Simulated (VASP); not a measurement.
Runs of VASP 6.6.1 on Al. The structure is that of space group P-3m1 (No. 164), or close to it. The cells are those of the table. 

| cell | further INCAR settings | gap on the mesh (eV) | pressure (GPa) | largest force (eV/Å) |
| --- | --- | --- | --- | --- |
| a = 2.862, b = 2.862, c = 15.023 Å, angles 90.0, 90.0, 60.0°, 6 atoms | ALGO = Fast; EDIFF = 1e-06; NBANDS = 18 | none | -3.3 | 0.42 |
| a = 2.862, b = 2.862, c = 14.523 Å, angles 90.0, 90.0, 60.0°, 6 atoms | ALGO = Fast; EDIFF = 1e-06; NBANDS = 18 | none | (a) | 0.51 |
| a = 2.862, b = 2.862, c = 14.773 Å, angles 90.0, 90.0, 60.0°, 6 atoms | ALGO = Fast; EDIFF = 1e-07; NBANDS = 18 | none | -3.3 | 0.49 |
| a = 2.862, b = 2.862, c = 13.723 Å, angles 90.0, 90.0, 60.0°, 6 atoms | ALGO = Fast; EDIFF = 1e-06; NBANDS = 18 | none | 0.5 | 1.17 |

Alike in all rows: task single point; level PBEsol; potentials or basis VASP PAW PBE potentials, release 64 (Al); no spin polarisation; k mesh 19 × 19 × 4; cutoff (eV) 520; smearing gaussian 0.15 eV.

Task: Fill in the values left out.

Result: (a) -3.2.

Caveats: the PAW data sets were made with another functional, which shifts forces and pressure a little; the cell stands under tension (at least some runs).

A gap of «none» marks levels without a gap at the run's occupations.

Time and hardware: 4 timed runs behind this (PBEsol single point; inputs of 6 atoms) took 3.2 to 4.2 min of wall time each, on one MPI rank of AMD EPYC 9R45 (Zen 5). Launch command: `mpirun -np 1 vasp_std > vasp.out`. The hosts were shared, so the times are rough.
